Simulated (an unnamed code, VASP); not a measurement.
One calculation of Bi, two programs

```
Bi
1.0
     2.44347    1.31232    3.95400
    -2.44347    1.31232    3.95400
     0.00000   -2.62463    3.95400
Bi
2
Direct
  0.23389 0.23389 0.23389
  0.76611 0.76611 0.76611
```

Change from the starting cell: strain +0.0750 x Voigt [1, 0, 0, 0, 0, 0], atoms carried along.

Alike in both runs: task single point; functional PBE; k mesh 12 × 12 × 12; occupations gaussian, width 0.15 eV; no spin polarisation.

```csv
,VASP,unnamed code
version,VASP 6.6.1,unnamed code
potentials or method,"VASP PAW PBE potentials, release 64 (Bi_d)","scalar-relativistic, plane waves, PAW"
plane-wave cutoff (eV),520,420
valence electrons in the cell,30,30
```

|  | VASP | unnamed code | unnamed code less VASP |
| --- | --- | --- | --- |
| gap on the k mesh at the Fermi level (eV) | none | none | - |
| pressure (GPa) | -1.4 | -1.4 | +0.05 |
| traceless stress, the component that is largest in VASP (GPa) | -2.37 | -2.37 | -0.004 |
| rms of the force components (eV/Å) | 0.103 | 0.103 | 0.0000 |

Atom by atom the forces differ by 0.003 eV/Å (rms over components). A gap of «none» marks a metal or a gap that the smearing closes.

Spin-orbit coupling is off throughout.

Run times:

- unnamed code: 42 s of wall time on 1 thread of an Arm Neoverse V1, started by `dft run input.yaml --threads 1 --pin off --max-ram 2560MiB --backend cpu --events-out ev --progress --plain --runs-dir out`.

Each run was timed once on a shared host, so it is rough. A run may also have computed things that aren't shown. The unnamed code was a development build. These times show the scale of the cost.
